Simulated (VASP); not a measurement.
# Mg2Sn (Fm-3m) in VASP: notebook

The runs below take Mg2Sn through vibrations by perturbation theory, with LDA.

Everything below comes from runs of VASP 6.6.1. Logs are shortened: lines on timing, memory, paths and dates and some standing lists are left out, and cuts for length are marked.

### 1 The cell of the first run

It takes space group Fm-3m (No. 225, cubic). Conventional cell: a = 6.620 Å, b = 6.620 Å, c = 6.620 Å, α = 90.00°, β = 90.00°, γ = 90.00°. Mg (site symmetry -43m) has 4 Sn at 2.87 Å and 6 Mg at 3.31 Å within 3.8 Å. Sn (site symmetry m-3m) has 8 Mg at 2.87 Å within 3.8 Å.

### 2 Vibrations by perturbation theory, LDA (24.17 Å³/atom)

File INCAR:

```
SYSTEM = Mg2Sn
PREC     = Accurate       ! precision mode
ENCUT    = 600            ! plane-wave cutoff, eV
EDIFF    = 1E-8           ! SCF threshold, eV
ISMEAR   = -1             ! smearing method
SIGMA    = 0.1            ! smearing width, eV
LREAL    = .False.        ! projectors in reciprocal space
LASPH    = .True.         ! aspherical terms in the spheres
NELM     = 120            ! most SCF steps
ALGO     = Normal         ! electronic algorithm
ISIF     = 2              ! what is computed and relaxed
LWAVE    = .False.        ! write WAVECAR
LCHARG   = .False.        ! write CHGCAR
IBRION   = 8              ! ionic algorithm
NSW      = 1              ! ionic steps
GGA_COMPAT= .False.
```

File KPOINTS:

```
Automatic mesh
0
Gamma
  8 8 8
  0 0 0
```

File POSCAR:

```
Mg2Sn
1.0
    0.0000000000      3.3098911726      3.3098911726
    3.3098911726      0.0000000000      3.3098911726
    3.3098911726      3.3098911726      0.0000000000
Mg Sn
2 1
Direct
    0.2500000000      0.2500000000      0.2500000000
    0.7500000000      0.7500000000      0.7500000000
    0.0000000000      0.0000000000      0.0000000000
```

Potentials or basis: VASP PAW LDA potentials, release 64 (Mg, Sn_d).

Run with:

```bash
cat potpaw_LDA.64/Mg/POTCAR potpaw_LDA.64/Sn_d/POTCAR > POTCAR
mpirun -np 1 vasp_std > vasp.out
```

OUTCAR:

```text
SYSTEM = Mg2Sn
   PREC = Accurate
   ENCUT = 600
   EDIFF = 1E-8
   ISMEAR = -1
   LREAL = .False.
   LASPH = .True.
   NELM = 120
   ISIF = 2
   IBRION = 8
   NSW = 1

 ion  position               nearest neighbor table
   1  0.250  0.250  0.250-   3 2.87   3 2.87   3 2.87   3 2.87   2 3.31   2 3.31   2 3.31   2 3.31
                             2 3.31   2 3.31
   2  0.750  0.750  0.750-   3 2.87   3 2.87   3 2.87   3 2.87   1 3.31   1 3.31   1 3.31   1 3.31
                             1 3.31   1 3.31
   3  0.000  0.000  0.000-   2 2.87   2 2.87   2 2.87   1 2.87   2 2.87   1 2.87   1 2.87   1 2.87

  LATTYP: Found a face centered cubic cell.
 ALAT       =     6.6197823452

  Lattice vectors:

 A1 = (   0.0000000000,   3.3098911726,   3.3098911726)
 A2 = (   3.3098911726,   0.0000000000,   3.3098911726)
 A3 = (   3.3098911726,   3.3098911726,   0.0000000000)

Analysis of symmetry for initial positions (statically):
=====================================================================
 Subroutine PRICEL returns:
 Original cell was already a primitive cell.

 Routine SETGRP: Setting up the symmetry group for a
 face centered cubic supercell.

 Subroutine GETGRP returns: Found 48 space group operations
 (whereof 48 operations were pure point group operations)
 out of a pool of 48 trial point group operations.

The static configuration has the point symmetry O_h .

Analysis of symmetry for dynamics (positions and initial velocities):
=====================================================================
 Subroutine PRICEL returns:
 Original cell was already a primitive cell.

 Routine SETGRP: Setting up the symmetry group for a
 face centered cubic supercell.

 Subroutine GETGRP returns: Found 48 space group operations
 (whereof 48 operations were pure point group operations)
 out of a pool of 48 trial point group operations.

[... 557 lines left out ...]
  energy-cutoff  :      600.00
  volume of cell :       72.52
      direct lattice vectors                 reciprocal lattice vectors
     0.000000000  3.309891173  3.309891173    -0.151062368  0.151062368  0.151062368
     3.309891173  0.000000000  3.309891173     0.151062368 -0.151062368  0.151062368
     3.309891173  3.309891173  0.000000000     0.151062368  0.151062368 -0.151062368

 POSITION                                       TOTAL-FORCE (eV/Angst)
 -----------------------------------------------------------------------------------
      1.65495      1.65495      1.65495         0.000000      0.000000      0.000000
      4.96484      4.96484      4.96484        -0.000000     -0.000000     -0.000000
      0.00000      0.00000      0.00000        -0.000000     -0.000000     -0.000000
 -----------------------------------------------------------------------------------
    total drift:                               -0.000000      0.000000     -0.000000

  FREE ENERGIE OF THE ION-ELECTRON SYSTEM (eV)
  ---------------------------------------------------
  free  energy   TOTEN  =        -8.9369163618 eV

  energy  without entropy=       -8.9238413000  energy(sigma->0) =       -8.93037883

[... ionic steps 2 to 9 ...]

--------------------------------------- Ionic step       10  -------------------------------------------

 Free energy of the ion-electron system (eV)
  ---------------------------------------------------
  ---------------------------------------------------
  free energy    TOTEN  =        -0.22681474 eV

  energy without entropy =       -0.22681473

------------------------ aborting loop because EDIFF is reached ----------------------------------------

 INTERNAL STRAIN TENSOR  FOR ION    3  DIRECTION 1   (eV/Angst):
 -----------------------------------------------------------------------------
    -0.02283  0.00000 -0.00000
    -0.00000  0.01486 -0.00000
     0.00000 -0.00000  0.01486

 INTERNAL STRAIN TENSOR FOR ION    3 for displacements in x,y,z  (eV/Angst):
          X           Y           Z          XY          YZ          ZX
  --------------------------------------------------------------------------------
  x     0.00000     0.00000     0.00000     0.00000     0.00000     0.00000
  y     0.00000     0.00000     0.00000     0.00000     0.00000     0.00000
  z     0.00000     0.00000     0.00000     0.00000     0.00000     0.00000

 SECOND DERIVATIVES (NOT SYMMETRIZED)
 ------------------------------------
               1X          1Y          1Z          2X          2Y          2Z          3X          3Y          3Z
  1X    -3.583488    0.000000    0.000000    0.957654   -0.000000   -0.000000    2.625834    0.000000    0.000000
  1Y     0.000000   -3.583488    0.000000   -0.000000    0.957654    0.000000    0.000000    2.625834    0.000000
  1Z     0.000000    0.000000   -3.583488   -0.000000    0.000000    0.957654    0.000000    0.000000    2.625834
  2X     0.957654   -0.000000   -0.000000   -3.583488    0.000000    0.000000    2.625834    0.000000    0.000000
  2Y    -0.000000    0.957654    0.000000    0.000000   -3.583488    0.000000    0.000000    2.625834    0.000000
  2Z    -0.000000    0.000000    0.957654    0.000000    0.000000   -3.583488    0.000000    0.000000    2.625834
  3X     2.619467    0.000000    0.000000    2.619467    0.000000    0.000000   -5.238933    0.000000    0.000000
  3Y     0.000000    2.619467    0.000000    0.000000    2.619467    0.000000    0.000000   -5.238933    0.000000
  3Z     0.000000    0.000000    2.619467    0.000000    0.000000    2.619467    0.000000    0.000000   -5.238933

 Eigenvectors and eigenvalues of the dynamical matrix
 ----------------------------------------------------

   1 f  =    6.757490 THz    42.458565 2PiTHz  225.405618 cm-1    27.946722 meV
             X         Y         Z           dx          dy          dz
      1.654946  1.654946  1.654946     0.124406    0.091376   -0.690053
      4.964837  4.964837  4.964837    -0.124406   -0.091376    0.690053
      0.000000  0.000000  0.000000     0.000000   -0.000000   -0.000000
[... 43 lines left out ...]
   9 f/i=    0.003359 THz     0.021107 2PiTHz    0.112055 cm-1     0.013893 meV
             X         Y         Z           dx          dy          dz
      1.654946  1.654946  1.654946     0.029683    0.274485    0.262273
      4.964837  4.964837  4.964837     0.029683    0.274485    0.262273
      0.000000  0.000000  0.000000     0.065680    0.607354    0.580332

--------------------------------------------------------------------------------------------------------

 ELASTIC MODULI CONTR FROM IONIC RELAXATION (kBar)
 Direction    XX          YY          ZZ          XY          YZ          ZX
 --------------------------------------------------------------------------------
 XX          -0.0000      0.0000     -0.0000     -0.0000      0.0000      0.0000
 YY           0.0000     -0.0000      0.0000      0.0000     -0.0000     -0.0000
 ZZ          -0.0000      0.0000     -0.0000     -0.0000      0.0000      0.0000
 XY          -0.0000      0.0000     -0.0000    -79.6580      0.0000      0.0000
 YZ           0.0000     -0.0000      0.0000      0.0000    -79.6580     -0.0000
 ZX           0.0000     -0.0000      0.0000      0.0000     -0.0000    -79.6580
 --------------------------------------------------------------------------------
```

It took 2 min on 1 thread of Intel Xeon 6975P-C (Granite Rapids), shared host; peak memory 0.44 GiB.

What came out:

* Highest phonon frequency at Γ: 225 cm⁻¹

Phonon frequencies in cm⁻¹ (negative: imaginary):
```csv
q point,frequencies
"(0.000, 0.000, 0.000)",0 0 0 203 203 203 225 225 225
```

Caveat: spin-orbit coupling is left out, which moves the levels of the heavy elements.

### 3 Vibrations by perturbation theory, LDA

This run uses another cell than the first one, of 24.67 Å³/atom.

File INCAR:

```
SYSTEM = Mg2Sn
PREC     = Accurate       ! precision mode
ENCUT    = 600            ! plane-wave cutoff, eV
EDIFF    = 1E-8           ! SCF threshold, eV
ISMEAR   = -1             ! smearing method
SIGMA    = 0.1            ! smearing width, eV
LREAL    = .FALSE.        ! projectors in reciprocal space
LASPH    = .TRUE.         ! aspherical terms in the spheres
NELM     = 120            ! most SCF steps
ALGO     = Normal         ! electronic algorithm
ISIF     = 2              ! what is computed and relaxed
LWAVE    = .FALSE.        ! write WAVECAR
LCHARG   = .FALSE.        ! write CHGCAR
IBRION   = 8              ! ionic algorithm
NSW      = 1              ! ionic steps
GGA_COMPAT= .FALSE.
```

File KPOINTS:

```
Automatic mesh
0
G
  8 8 8
  0 0 0
```

File POSCAR:

```
Mg2Sn
1.0
    0.0000000000      3.3322559806      3.3322559806
    3.3322559806      0.0000000000      3.3322559806
    3.3322559806      3.3322559806      0.0000000000
Mg Sn
2 1
Direct
    0.2500000000      0.2500000000      0.2500000000
    0.7500000000      0.7500000000      0.7500000000
    0.0000000000      0.0000000000      0.0000000000
```

Potentials or basis: VASP PAW LDA potentials, release 64 (Mg, Sn_d).

Run with:

```bash
cat potpaw_LDA.64/Mg/POTCAR potpaw_LDA.64/Sn_d/POTCAR > POTCAR
mpirun -np 1 vasp_std > vasp.out
```

OUTCAR:

```text
SYSTEM = Mg2Sn
   PREC = Accurate
   ENCUT = 600
   EDIFF = 1E-8
   ISMEAR = -1
   LREAL = .FALSE.
   LASPH = .TRUE.
   NELM = 120
   ISIF = 2
   IBRION = 8
   NSW = 1

 ion  position               nearest neighbor table
   1  0.250  0.250  0.250-   3 2.89   3 2.89   3 2.89   3 2.89   2 3.33   2 3.33   2 3.33   2 3.33
                             2 3.33   2 3.33
   2  0.750  0.750  0.750-   3 2.89   3 2.89   3 2.89   3 2.89   1 3.33   1 3.33   1 3.33   1 3.33
                             1 3.33   1 3.33
   3  0.000  0.000  0.000-   1 2.89   2 2.89   2 2.89   2 2.89   2 2.89   1 2.89   1 2.89   1 2.89

  LATTYP: Found a face centered cubic cell.
 ALAT       =     6.6645119612

  Lattice vectors:

 A1 = (   0.0000000000,   3.3322559806,   3.3322559806)
 A2 = (   3.3322559806,   0.0000000000,   3.3322559806)
 A3 = (   3.3322559806,   3.3322559806,   0.0000000000)

Analysis of symmetry for initial positions (statically):
=====================================================================
 Subroutine PRICEL returns:
 Original cell was already a primitive cell.

 Routine SETGRP: Setting up the symmetry group for a
 face centered cubic supercell.

 Subroutine GETGRP returns: Found 48 space group operations
 (whereof 48 operations were pure point group operations)
 out of a pool of 48 trial point group operations.

The static configuration has the point symmetry O_h .

Analysis of symmetry for dynamics (positions and initial velocities):
=====================================================================
 Subroutine PRICEL returns:
 Original cell was already a primitive cell.

 Routine SETGRP: Setting up the symmetry group for a
 face centered cubic supercell.

 Subroutine GETGRP returns: Found 48 space group operations
 (whereof 48 operations were pure point group operations)
 out of a pool of 48 trial point group operations.

The dynamic configuration has the point symmetry O_h .

 Subroutine INISYM returns: Found 48 space group operations
 (whereof 48 operations are pure point group operations),
 and found     1 'primitive' translations

----------------------------------------------------------------------------------------

                                     Primitive cell

  volume of cell :      74.0023

  direct lattice vectors                    reciprocal lattice vectors
     0.000000000  3.332255981  3.332255981    -0.150048497  0.150048497  0.150048497
     3.332255981  0.000000000  3.332255981     0.150048497 -0.150048497  0.150048497
     3.332255981  3.332255981  0.000000000     0.150048497  0.150048497 -0.150048497

  length of vectors
     4.712521601  4.712521601  4.712521601     0.259891620  0.259891620  0.259891620

[... 515 lines left out ...]
      7      -0.2016      2.00000
      8       1.6192      2.00000
      9       2.7296      2.00000
     10       6.2567      0.00000
     11       6.3773      0.00000
     12       8.6511      0.00000
     13       9.2381      0.00000

 [... further k-points ...]

------------------------ aborting loop because EDIFF is reached ----------------------------------------

  FORCE on cell =-STRESS in cart. coord.  units (eV):
  Direction    XX          YY          ZZ          XY          YZ          ZX
  --------------------------------------------------------------------------------------
  -------------------------------------------------------------------------------------
  Total       -0.1282146     -0.1282146     -0.1282146      0.0000000      0.0000000      0.0000000
  in kB       -2.7758953     -2.7758953     -2.7758953      0.0000000      0.0000000      0.0000000
  external PRESSURE =      -2.7758953 kB  Pullay stress =       0.0000000 kB

 VOLUME and BASIS-vectors are now :
 -----------------------------------------------------------------------------
  energy-cutoff  :      600.00
  volume of cell :       74.00
      direct lattice vectors                 reciprocal lattice vectors
     0.000000000  3.332255981  3.332255981    -0.150048497  0.150048497  0.150048497
     3.332255981  0.000000000  3.332255981     0.150048497 -0.150048497  0.150048497
     3.332255981  3.332255981  0.000000000     0.150048497  0.150048497 -0.150048497

 POSITION                                       TOTAL-FORCE (eV/Angst)
 -----------------------------------------------------------------------------------
      1.66613      1.66613      1.66613         0.000000      0.000000      0.000000
      4.99838      4.99838      4.99838        -0.000000     -0.000000     -0.000000
      0.00000      0.00000      0.00000         0.000000     -0.000000      0.000000
 -----------------------------------------------------------------------------------
    total drift:                               -0.000000      0.000000     -0.000000

  FREE ENERGIE OF THE ION-ELECTRON SYSTEM (eV)
  ---------------------------------------------------
  free  energy   TOTEN  =        -8.9388511231 eV

  energy  without entropy=       -8.9253948284  energy(sigma->0) =       -8.93212298

[... ionic steps 2 to 9 ...]

--------------------------------------- Ionic step       10  -------------------------------------------

 Free energy of the ion-electron system (eV)
  ---------------------------------------------------
  ---------------------------------------------------
  free energy    TOTEN  =        -0.22683421 eV

  energy without entropy =       -0.22683420

------------------------ aborting loop because EDIFF is reached ----------------------------------------

 INTERNAL STRAIN TENSOR  FOR ION    3  DIRECTION 1   (eV/Angst):
 -----------------------------------------------------------------------------
    -0.02256 -0.00000 -0.00000
     0.00000  0.01477  0.00000
     0.00000  0.00000  0.01477

 INTERNAL STRAIN TENSOR FOR ION    3 for displacements in x,y,z  (eV/Angst):
          X           Y           Z          XY          YZ          ZX
  --------------------------------------------------------------------------------
  x     0.00000     0.00000     0.00000     0.00000     0.00000     0.00000
  y     0.00000     0.00000     0.00000     0.00000     0.00000     0.00000
  z     0.00000     0.00000     0.00000     0.00000     0.00000     0.00000

 SECOND DERIVATIVES (NOT SYMMETRIZED)
 ------------------------------------
               1X          1Y          1Z          2X          2Y          2Z          3X          3Y          3Z
  1X    -3.355050    0.000000    0.000000    0.912653    0.000000   -0.000000    2.442397    0.000000    0.000000
  1Y     0.000000   -3.355050    0.000000    0.000000    0.912653    0.000000    0.000000    2.442397    0.000000
  1Z     0.000000    0.000000   -3.355050   -0.000000    0.000000    0.912653    0.000000    0.000000    2.442397
  2X     0.912653    0.000000   -0.000000   -3.355050    0.000000    0.000000    2.442397    0.000000    0.000000
  2Y     0.000000    0.912653    0.000000    0.000000   -3.355050    0.000000    0.000000    2.442397    0.000000
  2Z    -0.000000    0.000000    0.912653    0.000000    0.000000   -3.355050    0.000000    0.000000    2.442397
  3X     2.443995    0.000000    0.000000    2.443995    0.000000    0.000000   -4.887991    0.000000    0.000000
  3Y     0.000000    2.443995    0.000000    0.000000    2.443995    0.000000    0.000000   -4.887991    0.000000
  3Z     0.000000    0.000000    2.443995    0.000000    0.000000    2.443995    0.000000    0.000000   -4.887991

 Eigenvectors and eigenvalues of the dynamical matrix
 ----------------------------------------------------

   1 f  =    6.550886 THz    41.160431 2PiTHz  218.514038 cm-1    27.092276 meV
             X         Y         Z           dx          dy          dz
      1.666128  1.666128  1.666128     0.193052    0.594001   -0.331501
      4.998384  4.998384  4.998384    -0.193052   -0.594001    0.331501
      0.000000  0.000000  0.000000     0.000000   -0.000000    0.000000
[... 43 lines left out ...]
   9 f/i=    0.000874 THz     0.005491 2PiTHz    0.029149 cm-1     0.003614 meV
             X         Y         Z           dx          dy          dz
      1.666128  1.666128  1.666128     0.009265    0.315710   -0.213470
      4.998384  4.998384  4.998384     0.009265    0.315710   -0.213470
      0.000000  0.000000  0.000000     0.020469    0.697497   -0.471618

--------------------------------------------------------------------------------------------------------

 ELASTIC MODULI CONTR FROM IONIC RELAXATION (kBar)
 Direction    XX          YY          ZZ          XY          YZ          ZX
 --------------------------------------------------------------------------------
 XX          -0.0000     -0.0000     -0.0000     -0.0000     -0.0000     -0.0000
 YY          -0.0000     -0.0000     -0.0000     -0.0000     -0.0000     -0.0000
 ZZ          -0.0000     -0.0000     -0.0000     -0.0000     -0.0000     -0.0000
 XY          -0.0000     -0.0000     -0.0000    -65.9175      0.0000     -0.0000
 YZ          -0.0000     -0.0000     -0.0000      0.0000    -65.9175      0.0000
 ZX          -0.0000     -0.0000     -0.0000     -0.0000      0.0000    -65.9175
 --------------------------------------------------------------------------------
```

It took 2.1 min on 1 thread of Intel Xeon 6975P-C (Granite Rapids), shared host; peak memory 0.44 GiB.

What came out:

- Highest phonon frequency at Γ: 219 cm⁻¹

Phonon frequencies in cm⁻¹ (negative: imaginary):
| q point | frequencies |
| --- | --- |
| (0.000, 0.000, 0.000) | 0 0 0 196 196 196 219 219 219 |

Caveat: spin-orbit coupling is left out, which moves the levels of the heavy elements.

[end of part 1 of 2]
